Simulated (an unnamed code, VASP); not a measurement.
## Mo: VASP beside the unnamed code

```
Mo
1.0
    -1.57546    1.57546    1.57546
     1.57546   -1.57546    1.57546
     1.57546    1.57546   -1.57546
Mo
1
Direct
  0.00000 0.00000 0.00000
```

Alike in both runs: task single point; functional r2SCAN; k mesh 36 × 36 × 36; no spin polarisation.

|  | VASP | unnamed code |
| --- | --- | --- |
| version | VASP 6.6.1 | unnamed code |
| potentials or method | VASP PAW PBE potentials, release 64 (Mo_sv) | plane-wave PAW, scalar-relativistic |
| plane-wave cutoff (eV) | 550 | 500 |
| occupations | methfessel-paxton of order 1, width 0.1 eV | cold, width 0.1 eV |
| valence electrons in the cell | 14 | 14 |

|  | VASP | unnamed code | unnamed code less VASP |
| --- | --- | --- | --- |
| pressure (GPa) | 1.1 | 0.0 | -1.10 |

VASP's potentials were made for PBE, not for r2SCAN.

Time and hardware:

|  | VASP | unnamed code |
| --- | --- | --- |
| wall time | not given | 2.1 s |
| run on | 1 core | 4 threads |
| processor | virtual AMD Turin | AMD EPYC 9R45 (Zen 5) |
| launch command | `mpirun -np 1 vasp_std > vasp.out` | `dft run input.yaml --threads 4 --pin off --max-ram 10240MiB --backend cpu --events-out ev --progress --plain --runs-dir out` |

Each run was timed once on a host shared with other jobs, which can slow it. A run may also have computed things that aren't shown. The unnamed code was a development build. These times show the scale of the cost.
